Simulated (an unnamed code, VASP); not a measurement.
ScAl3 in VASP and in the unnamed code

```
CELL_PARAMETERS angstrom
3.95957 0.00000 0.00000
0.00000 3.95957 0.00000
0.00000 0.00000 3.95957
ATOMIC_POSITIONS crystal
Sc 0.00000 0.00000 0.00000
Al 0.50000 0.00000 0.50000
Al 0.00000 0.50000 0.50000
Al 0.50000 0.50000 0.00000
```

Alike in both runs: task single point; functional PBE; k mesh 10 × 10 × 10; occupations gaussian, width 0.1 eV; no spin polarisation.

|  | VASP | unnamed code |
| --- | --- | --- |
| version | VASP 6.6.1 | unnamed code |
| potentials or method | VASP PAW PBE potentials, release 64 (Sc_sv, Al) | scalar-relativistic, plane waves, PAW |
| plane-wave cutoff (eV) | 520 | 420 |
| valence electrons in the cell | 20 | 20 |

The unnamed code gave:

| Item | Value |
| --- | --- |
| gap on the k mesh at the Fermi level (eV) | none |
| pressure (GPa) | 11.7 |

Estimate VASP's values.

gap on the k mesh at the Fermi level (eV): none; pressure (GPa): 11.8.

A gap of «none» marks a metal or a gap that the smearing closes.
